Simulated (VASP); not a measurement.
Write the native input for VASP 6.6.1 that does the following.

```
Task                   : single point
Functional             : LDA
Potentials or basis    : VASP PAW LDA potentials, release 64 (Nb_sv, Cd)
Cutoff                 : 520 eV
k mesh                 : 9 × 9 × 9
Occupations            : fermi-dirac, width 0.08 eV
Spin                   : no spin polarisation
Dipole correction      : no
Further INCAR settings : ALGO = Normal; EDIFF = 1e-06; NBANDS = 32
```

The structure of NbCd3 lies in POSCAR:

```
NbCd3
1.0
    4.2429147208      0.0000000000      0.0000000000
    0.0000000000      4.2429147208      0.0000000000
    0.0000000000      0.0000000000      4.2429147208
Nb Cd
1 3
Direct
    0.0000000000      0.0000000000      0.0000000000
    0.0000000000      0.5000000000      0.5000000000
    0.5000000000      0.0000000000      0.5000000000
    0.5000000000      0.5000000000      0.0000000000
```

The input as run:

INCAR

```
SYSTEM = NbCd3
PREC = Accurate
ENCUT = 520
EDIFF = 1E-6
ISMEAR = -1
SIGMA = 0.08
LREAL = .FALSE.
LASPH = .TRUE.
NELM = 80
ALGO = Normal
ISIF = 2
LWAVE = .FALSE.
LCHARG = .TRUE.
GGA = CA
LELF = .TRUE.
LVHAR = .TRUE.
NBANDS = 32
```

KPOINTS

```
regular mesh
0
G
  9 9 9
  0 0 0
```

Potentials or basis: VASP PAW LDA potentials, release 64 (Nb_sv, Cd).

The run is started by

```sh
$ cat potpaw_LDA.64/Nb_sv/POTCAR potpaw_LDA.64/Cd/POTCAR > POTCAR
$ mpirun -np 1 vasp_std > vasp.out
```

Results of the run:

```yaml
Pressure: -3.9 GPa
Band_gap_on_the_k_mesh: zero (an odd number of electrons rules out a gap without spin polarisation)
```

Caveat: the cell stands under tension.

Wall time 66 s on 1 thread of AMD EPYC 7R43 64-Core Processor (Zen 3) (shared host), peak memory 0.17 GiB.
